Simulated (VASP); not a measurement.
# GeH2 (Fm-3m) in VASP: notebook

Runs on GeH2. Level: LDA. Tasks: single point.

All numbers are computed with VASP 6.6.1; they aren't measurements. Logs are shortened: lines on timing, memory, paths and dates and some standing lists are left out, and cuts for length are marked.

## (1) The cell of the first run

The structure is cubic, space group Fm-3m (No. 225). Conventional cell: a = 4.948 Å, b = 4.948 Å, c = 4.948 Å, α = 90.00°, β = 90.00°, γ = 90.00°. Within 2.8 Å of Ge (site symmetry m-3m) lie 8 H at 2.14 Å. Within 2.8 Å of H (site symmetry -43m) lie 4 Ge at 2.14 Å and 6 H at 2.47 Å.

## (2) Single point, LDA

INCAR reads:

```
SYSTEM = GeH2
ALGO = Normal
EDIFF = 1E-6
ENCUT = 500
GGA = CA
GGA_COMPAT = .FALSE.
ISIF = 2
ISMEAR = 0
LASPH = .TRUE.
LCHARG = .TRUE.
LELF = .TRUE.
LREAL = .FALSE.
LVHAR = .TRUE.
LWAVE = .FALSE.
NBANDS = 15
NELM = 120
PREC = Accurate
SIGMA = 0.05
```

KPOINTS reads:

```
k-points
0
G
  6 6 6
  0 0 0
```

POSCAR reads:

```
GeH2
1.0
    0.0000000000      2.4738304334      2.4738304334
    2.4738304334      0.0000000000      2.4738304334
    2.4738304334      2.4738304334      0.0000000000
Ge H
1 2
Direct
    0.0000000000      0.0000000000      0.0000000000
    0.2500000000      0.2500000000      0.2500000000
    0.7500000000      0.7500000000      0.7500000000
```

Potentials or basis: VASP PAW LDA potentials, release 64 (Ge_d, H).

Launch:

```
> cat potpaw_LDA.64/Ge_d/POTCAR potpaw_LDA.64/H/POTCAR > POTCAR
> mpirun -np 1 vasp_std > vasp.out
```

OUTCAR:

```text
SYSTEM = GeH2
   EDIFF = 1E-6
   ENCUT = 500
   GGA = CA
   ISIF = 2
   ISMEAR = 0
   LASPH = .TRUE.
   LREAL = .FALSE.
   NELM = 120
   PREC = Accurate

 ion  position               nearest neighbor table
   1  0.000  0.000  0.000-
   2  0.250  0.250  0.250-
   3  0.750  0.750  0.750-

  LATTYP: Found a face centered cubic cell.
 ALAT       =     4.9476608668

  Lattice vectors:

 A1 = (   0.0000000000,   2.4738304334,   2.4738304334)
 A2 = (   2.4738304334,   0.0000000000,   2.4738304334)
 A3 = (   2.4738304334,   2.4738304334,   0.0000000000)

Analysis of symmetry for initial positions (statically):
=====================================================================
 Subroutine PRICEL returns:
 Original cell was already a primitive cell.

 Routine SETGRP: Setting up the symmetry group for a
 face centered cubic supercell.

 Subroutine GETGRP returns: Found 48 space group operations
 (whereof 48 operations were pure point group operations)
 out of a pool of 48 trial point group operations.

The static configuration has the point symmetry O_h .

Analysis of symmetry for dynamics (positions and initial velocities):
=====================================================================
 Subroutine PRICEL returns:
 Original cell was already a primitive cell.

 Routine SETGRP: Setting up the symmetry group for a
 face centered cubic supercell.

 Subroutine GETGRP returns: Found 48 space group operations
 (whereof 48 operations were pure point group operations)
 out of a pool of 48 trial point group operations.

The dynamic configuration has the point symmetry O_h .

 Subroutine INISYM returns: Found 48 space group operations
 (whereof 48 operations are pure point group operations),
 and found     1 'primitive' translations

----------------------------------------------------------------------------------------

                                     Primitive cell

  volume of cell :      30.2789

  direct lattice vectors                    reciprocal lattice vectors
     0.000000000  2.473830433  2.473830433    -0.202115712  0.202115712  0.202115712
     2.473830433  0.000000000  2.473830433     0.202115712 -0.202115712  0.202115712
     2.473830433  2.473830433  0.000000000     0.202115712  0.202115712 -0.202115712

  length of vectors
     3.498524550  3.498524550  3.498524550     0.350074683  0.350074683  0.350074683

  position of ions in fractional coordinates (direct lattice)
     0.000000000  0.000000000  0.000000000
     0.250000000  0.250000000  0.250000000
     0.750000000  0.750000000  0.750000000

  ion indices of the primitive-cell ions
   primitive index   ion index
                 1           1
                 2           2
                 3           3

----------------------------------------------------------------------------------------

 KPOINTS: k-points

Automatic generation of k-mesh.
 Grid dimensions read from file:
 generate k-points for:    6    6    6

 Generating k-lattice:

  Cartesian coordinates                     Fractional coordinates (reciprocal lattice)
    -0.033685952  0.033685952  0.033685952     0.166666667  0.000000000  0.000000000
     0.033685952 -0.033685952  0.033685952     0.000000000  0.166666667  0.000000000
     0.033685952  0.033685952 -0.033685952     0.000000000  0.000000000  0.166666667

  Length of vectors
     0.058345780  0.058345780  0.058345780

  Shift w.r.t. Gamma in fractional coordinates (k-lattice)
     0.000000000  0.000000000  0.000000000

 Subroutine IBZKPT returns following result:
 ===========================================

 Found     16 irreducible k-points:

 Following reciprocal coordinates:
            Coordinates               Weight
  0.000000  0.000000  0.000000      1.000000
  0.166667  0.000000  0.000000      8.000000
  0.333333  0.000000  0.000000      8.000000
  0.500000  0.000000  0.000000      4.000000
  0.166667  0.166667  0.000000      6.000000
  0.333333  0.166667  0.000000     24.000000
[... 8 lines left out ...]
 -0.333333  0.333333  0.166667     24.000000
 -0.333333  0.500000  0.166667     12.000000
   k-points           NKPTS =     16   k-points in BZ     NKDIM =     16   number of bands    NBANDS=     15
   number of dos      NEDOS =    301   number of ions     NIONS =      3
   total plane-waves  NPLWV =  21952
   dimension x,y,z NGX =    28 NGY =   28 NGZ =   28
   dimension x,y,z NGXF=    56 NGYF=   56 NGZF=   56
   ions per type =               1   2
   NGX,Y,Z   is equivalent  to a cutoff of  13.31, 13.31, 13.31 a.u.
   NGXF,Y,Z  is equivalent  to a cutoff of  26.61, 26.61, 26.61 a.u.
 SYSTEM =  GeH2
   PREC   = accura    normal or accurate (medium, high low for compatibility)
   ISTART =      0    job   : 0-new  1-cont  2-samecut
   ICHARG =      2    charge: 1-file 2-atom 10-const
   ISPIN  =      1    spin polarized calculation?
   LNONCOLLINEAR =      F non collinear calculations
   LSORBIT =      F    spin-orbit coupling
   LASPH  =      T    aspherical Exc in radial PAW
   ENCUT  =  500.0 eV  36.75 Ry    6.06 a.u.   6.38  6.38  6.38*2*pi/ulx,y,z
   NELM   =    120;   NELMIN=  2; NELMDL= -5     # of ELM steps
   EDIFF  = 0.1E-05   stopping-criterion for ELM
   LREAL  =      F    real-space projection
   EDIFFG = 0.1E-04   stopping-criterion for IOM
   NSW    =      0    number of steps for IOM
   IBRION =     -1    ionic relax: 0-MD 1-quasi-New 2-CG
   NFREE  =      0    steps in history (QN), initial steepest desc. (CG)
   ISIF   =      2    stress and relaxation
   ISYM   =      2    0-nonsym 1-usesym 2-fastsym
   POTIM  = 0.5000    time-step for ionic-motion
   TEBEG  =    0.0;   TEEND  =   0.0 temperature during run
   PSTRESS=    0.0 pullay stress
   NELECT =      16.0000    total number of electrons
   NUPDOWN=      -1.0000    fix difference up-down
   EMIN   =  10.00;   EMAX   =-10.00  energy-range for DOS
   EFERMI =   0.00;   METHOD = LEGACY
   ISMEAR =     0;   SIGMA  =   0.05  broadening in eV -4-tet -1-fermi 0-gaus
   EFERMI_NEDOS =   21; number of points for ismear=-14 and -15
   IALGO  =     38    algorithm
   IMIX   =      4    mixing-type and parameters
     AMIX     =   0.40;   BMIX     =  1.00
     AMIX_MAG =   1.60;   BMIX_MAG =  1.00
  volume/ion in A,a.u.               =      10.09        68.11
  Fermi-wavevector in a.u.,A,eV,Ry     =   1.323533  2.501115 23.833878  1.751741
  Thomas-Fermi vector in A             =   2.453134
   LORBIT       =      0    0 simple, 1 ext, 2 COOP (PROOUT), +10 PAW based schemes
   GGA     = CA    functional components
   LHFCALC =     F    Hartree Fock is set to
   AEXX    =    0.0000 exact exchange contribution
   IVDW    =     0    specifies the selected vdW correction
   LEPSILON=     F    determine dielectric tensor
   LRPA    =     F    only Hartree local field effects (RPA)
 non-spin polarized calculation
 Gauss-broadening in eV      SIGMA  =   0.05
  energy-cutoff  :      500.00
  volume of cell :       30.28
 maximum number of plane-waves:       778
 NGX is ok and might be reduce to    28
   NGX = 13   NGY = 13   NGZ = 13

 number of electron      16.0000006 magnetization

 Free energy of the ion-electron system (eV)
  ---------------------------------------------------
  ext. energy  EPLUGINS =         0.00000000
  ---------------------------------------------------
  free energy    TOTEN  =       -10.51090443 eV

  energy without entropy =      -10.50804772  energy(sigma->0) =      -10.50947607

 E-fermi :   3.8919     XC(G=0): -10.4209

 val. band max:        3.8766760297   @ k =  -0.3333   0.3333   0.1667
 cond. band min:       4.2748426681   @ k =   0.5000   0.5000   0.0000
 fundamental gap:      0.3981666384
 Fermi energy:         3.8919045394

 k-point     1 :       0.0000    0.0000    0.0000
  band No.  band energies     occupation
      1     -21.1860      2.00000
      2     -21.1860      2.00000
      3     -21.1860      2.00000
      4     -21.1701      2.00000
      5     -21.1701      2.00000
      6      -8.7572      2.00000
      7       4.4543      0.00000
      8       8.1490      0.00000
      9       8.1490      0.00000
     10       8.1490      0.00000
     11       9.3105      0.00000
     12      12.8480      0.00000
     13      12.8480      0.00000
     14      12.8480      0.00000
     15      16.8378      0.00000

 k-point     2 :       0.1667    0.0000    0.0000
  band No.  band energies     occupation
      1     -21.1867      2.00000
      2     -21.1831      2.00000
      3     -21.1831      2.00000
      4     -21.1697      2.00000
      5     -21.1697      2.00000
      6      -8.2815      2.00000
      7       3.0899      2.00000
      8       5.5590      0.00000
      9       7.6592      0.00000
     10       7.6592      0.00000
     11      10.3995      0.00000
     12      13.6029      0.00000
     13      13.6029      0.00000
     14      15.6306      0.00000
     15      16.3095      0.00000

 k-point     3 :       0.3333    0.0000    0.0000
  band No.  band energies     occupation
      1     -21.1884      2.00000
      2     -21.1816      2.00000
      3     -21.1816      2.00000
      4     -21.1643      2.00000
      5     -21.1643      2.00000
      6      -6.8981      2.00000
      7      -0.5779      2.00000
      8       4.8831      0.00000
      9       7.0030      0.00000
     10       7.0030      0.00000
     11       9.9666      0.00000
     12      13.0999      0.00000
     13      13.0999      0.00000
     14      16.6731      0.00000
     15      18.4238      0.00000
[... 199 lines left out ...]
 k-point    15 :      -0.3333    0.3333    0.1667
  band No.  band energies     occupation
      1     -21.1841      2.00000
      2     -21.1836      2.00000
      3     -21.1718      2.00000
      4     -21.1677      2.00000
      5     -21.1613      2.00000
      6      -4.1793      2.00000
      7      -2.0511      2.00000
      8       0.0025      2.00000
      9       3.8767      1.33333
     10       9.2766      0.00000
     11       9.4919      0.00000
     12      13.6852      0.00000
     13      15.7013      0.00000
     14      18.9030      0.00000
     15      20.3376      0.00000

 k-point    16 :      -0.3333    0.5000    0.1667
  band No.  band energies     occupation
      1     -21.1941      2.00000
      2     -21.1791      2.00000
      3     -21.1709      2.00000
      4     -21.1633      2.00000
      5     -21.1591      2.00000
      6      -3.2393      2.00000
      7      -2.4009      2.00000
      8      -0.4700      2.00000
      9       3.1370      2.00000
     10       7.5899      0.00000
     11      10.9127      0.00000
     12      12.3816      0.00000
     13      17.1600      0.00000
     14      21.8384      0.00000
     15      22.4407      0.00000

------------------------ aborting loop because EDIFF is reached ----------------------------------------

  FORCE on cell =-STRESS in cart. coord.  units (eV):
  Direction    XX          YY          ZZ          XY          YZ          ZX
  --------------------------------------------------------------------------------------
  -------------------------------------------------------------------------------------
  Total       -1.2644136     -1.2644136     -1.2644136      0.0000000     -0.0000000      0.0000000
  in kB      -66.9052139    -66.9052139    -66.9052139      0.0000000     -0.0000000      0.0000000
  external PRESSURE =     -66.9052139 kB  Pullay stress =       0.0000000 kB

 VOLUME and BASIS-vectors are now :
 -----------------------------------------------------------------------------
  energy-cutoff  :      500.00
  volume of cell :       30.28
      direct lattice vectors                 reciprocal lattice vectors
     0.000000000  2.473830433  2.473830433    -0.202115712  0.202115712  0.202115712
     2.473830433  0.000000000  2.473830433     0.202115712 -0.202115712  0.202115712
     2.473830433  2.473830433  0.000000000     0.202115712  0.202115712 -0.202115712

 POSITION                                       TOTAL-FORCE (eV/Angst)
 -----------------------------------------------------------------------------------
      0.00000      0.00000      0.00000        -0.000000      0.000000      0.000000
      1.23692      1.23692      1.23692         0.000000      0.000000      0.000000
      3.71075      3.71075      3.71075        -0.000000     -0.000000     -0.000000
 -----------------------------------------------------------------------------------
    total drift:                               -0.000000     -0.000000      0.000000

  FREE ENERGIE OF THE ION-ELECTRON SYSTEM (eV)
  ---------------------------------------------------
  free  energy   TOTEN  =       -10.5109044250 eV

  energy  without entropy=      -10.5080477154  energy(sigma->0) =      -10.50947607
```

It took 3.5 s on 1 thread of Intel Xeon 6975P-C (Granite Rapids), shared host; peak memory 0.14 GiB.

Results:

| Property | Result |
| --- | --- |
| Free energy | -10.5109 eV |
| Pressure | -6.7 GPa |
| Band gap on the k mesh | zero (band 8 reaches 8.15 eV, above the bottom of band 9 at 3.14 eV) |

Caveat: the k points lie up to 0.37 Å⁻¹ apart.

## (3) Single point, LDA

This run uses another cell than the first one, of 9.55 Å³/atom, 0.946 times its volume.

INCAR reads:

```
SYSTEM = GeH2
  ALGO = Normal
  EDIFF = 1E-6
  ENCUT = 500
  GGA_COMPAT = .FALSE.
  ISIF = 2
  ISMEAR = 0
  LASPH = .TRUE.
  LCHARG = .FALSE.
  LREAL = .FALSE.
  LWAVE = .FALSE.
  NBANDS = 15
  NELM = 120
  PREC = Accurate
  SIGMA = 0.05
```

KPOINTS is that of step 2.

POSCAR reads:

```
GeH2
1.0
    0.0000000000      2.4288683168      2.4288683168
    2.4288683168      0.0000000000      2.4288683168
    2.4288683168      2.4288683168      0.0000000000
Ge H
1 2
Direct
    0.0000000000      0.0000000000      0.0000000000
    0.2500000000      0.2500000000      0.2500000000
    0.7500000000      0.7500000000      0.7500000000
```

Potentials or basis: VASP PAW LDA potentials, release 64 (Ge_d, H).

Launch:

```
> cat potpaw_LDA.64/Ge_d/POTCAR potpaw_LDA.64/H/POTCAR > POTCAR
> mpirun -np 1 vasp_std > vasp.out
```

Run time: 3.3 s. Hardware: 1 thread of Intel Xeon 6975P-C (Granite Rapids), shared host; peak memory 0.13 GiB.

Results (log left out):

```
Free energy            : -10.5584 eV
Pressure               : -3.3 GPa
Band gap on the k mesh : zero (band 8 reaches 8.91 eV, above the bottom of band 9 at 3.50 eV)
```

Levels at points of the mesh, in eV from the Fermi level:
| k point | band 4 | band 5 | band 6 | band 7 | band 8 | band 9 | band 10 | band 11 | band 12 | band 13 |
| --- | --- | --- | --- | --- | --- | --- | --- | --- | --- | --- |
| (0.00, 0.00, 0.00) | -24.95 | -24.95 | -13.02 | 0.66 | 4.62 | 4.62 | 4.62 | 6.19 | 9.20 | 9.20 |
| (0.50, 0.00, 0.00) | -24.94 | -24.94 | -9.42 | -7.14 | 1.18 | 3.12 | 3.12 | 5.86 | 8.89 | 8.89 |
| (0.50, 0.50, 0.00) | -24.94 | -24.94 | -7.22 | -7.17 | -2.18 | 0.45 | 0.45 | 4.34 | 11.87 | 19.63 |

Caveat: the k points lie up to 0.37 Å⁻¹ apart.

## (4) Single point, LDA

This run uses another cell than the first one, of 9.17 Å³/atom, 0.909 times its volume.

INCAR reads:

```
SYSTEM = GeH2
PREC = Accurate
ENCUT = 500
EDIFF = 1E-6
ISMEAR = 0
SIGMA = 0.05
LREAL = .False.
LASPH = .True.
NELM = 120
ALGO = Normal
ISIF = 2
LWAVE = .False.
LCHARG = .True.
GGA = CA
LELF = .True.
LVHAR = .True.
NBANDS = 15
GGA_COMPAT = .False.
```

KPOINTS reads:

```
regular mesh
0
Gamma
  6 6 6
  0 0 0
```

POSCAR reads:

```
GeH2
1.0
    0.0000000000      2.3962099535      2.3962099535
    2.3962099535      0.0000000000      2.3962099535
    2.3962099535      2.3962099535      0.0000000000
Ge H
1 2
Direct
    0.0000000000      0.0000000000      0.0000000000
    0.2500000000      0.2500000000      0.2500000000
    0.7500000000      0.7500000000      0.7500000000
```

Launch:

```
> cat potpaw_LDA.64/Ge_d/POTCAR potpaw_LDA.64/H/POTCAR > POTCAR
> mpirun -np 1 vasp_std > vasp.out
```

It took 3.7 s on 1 thread of Intel Xeon 6975P-C (Granite Rapids), shared host; peak memory 0.13 GiB.

It converged, with:

* Free energy: -10.5688 eV
* Pressure: -0.2 GPa
* Band gap on the k mesh: zero (band 8 reaches 9.50 eV, above the bottom of band 9 at 3.78 eV)

Levels at points of the mesh, in eV from the Fermi level:
| k point | band 5 | band 6 | band 7 | band 8 | band 9 | band 10 | band 11 | band 12 |
| --- | --- | --- | --- | --- | --- | --- | --- | --- |
| (0.00, 0.00, 0.00) | -24.87 | -13.30 | 0.73 | 4.90 | 4.90 | 4.90 | 6.78 | 9.39 |
| (0.50, 0.00, 0.00) | -24.85 | -9.52 | -7.34 | 1.43 | 3.31 | 3.31 | 6.02 | 9.05 |
| (0.50, 0.50, 0.00) | -24.85 | -7.41 | -7.11 | -2.20 | 0.50 | 0.50 | 4.43 | 12.42 |

Caveat: the k points lie up to 0.38 Å⁻¹ apart.

## (5) Single point, LDA (volume scaled by 0.880 of the coarse rest volume)

INCAR reads:

```
SYSTEM = GeH2
PREC     = Accurate       ! precision mode
ENCUT    = 500            ! plane-wave cutoff, eV
EDIFF    = 1E-6           ! SCF threshold, eV
ISMEAR   = -1             ! smearing method
SIGMA    = 0.15           ! smearing width, eV
LREAL    = .False.        ! projectors in reciprocal space
LASPH    = .True.         ! aspherical terms in the spheres
NELM     = 120            ! most SCF steps
ALGO     = Normal         ! electronic algorithm
ISIF     = 2              ! what is computed and relaxed
LWAVE    = .False.        ! write WAVECAR
LCHARG   = .False.        ! write CHGCAR
GGA      = CA             ! functional
NBANDS   = 15             ! bands
GGA_COMPAT= .False.
```

KPOINTS reads:

```
regular mesh
0
Gamma
  16 16 16
  0 0 0
```

POSCAR reads:

```
GeH2
1.0
    0.0000000000      2.2962000000      2.2962000000
    2.2962000000      0.0000000000      2.2962000000
    2.2962000000      2.2962000000      0.0000000000
Ge H
1 2
Direct
    0.0000000000      0.0000000000      0.0000000000
    0.2500000000      0.2500000000      0.2500000000
    0.7500000000      0.7500000000      0.7500000000
```

Launch:

```
> cat potpaw_LDA.64/Ge_d/POTCAR potpaw_LDA.64/H/POTCAR > POTCAR
> mpirun -np 1 vasp_std > vasp.out
```

Run time: 12 s. Hardware: 1 thread of Intel Xeon 6975P-C (Granite Rapids), shared host; peak memory 0.16 GiB.

The run converged. Its results:

| Property | Result |
| --- | --- |
| Free energy | -10.4554 eV |
| Pressure | 10.0 GPa |
| Band gap on the k mesh | zero (band 8 reaches 11.49 eV, above the bottom of band 9 at 4.32 eV) |

Levels at points of the mesh, in eV from the Fermi level:
```tsv
k point	band 5	band 6	band 7	band 8	band 9	band 10	band 11	band 12
(0.00, 0.00, 0.00)	-25.13	-14.74	0.45	5.39	5.39	5.39	8.34	9.55
(0.50, 0.00, 0.00)	-25.11	-10.37	-8.51	1.80	3.50	3.50	6.02	9.14
(0.50, 0.50, 0.00)	-25.11	-8.54	-7.42	-2.77	0.20	0.20	4.30	13.74
```

Caveat: the cell differs from its parent crystal (volume scaled by 0.880 of the coarse rest volume).

## (6) Summary

```tsv
cell	k mesh	smearing	gap on the mesh (eV)	pressure (GPa)
a = 3.499 Å, angles 60.0°, 3 atoms	6 × 6 × 6	gaussian 0.05 eV	none	-6.7
a = 3.435 Å, angles 60.0°, 3 atoms	6 × 6 × 6	gaussian 0.05 eV	none	-3.3
a = 3.389 Å, angles 60.0°, 3 atoms	6 × 6 × 6	gaussian 0.05 eV	none	-0.2
a = 3.247 Å, angles 60.0°, 3 atoms	16 × 16 × 16	fermi-dirac 0.15 eV	none	10.0
```

Alike in all rows: task single point; level LDA; potentials or basis VASP PAW LDA potentials, release 64 (Ge_d, H); no spin polarisation; cutoff (eV) 500.

Caveats: some runs use coarse meshes.

Total energies depend on the potentials used, so only differences within one code and one set of settings carry meaning.
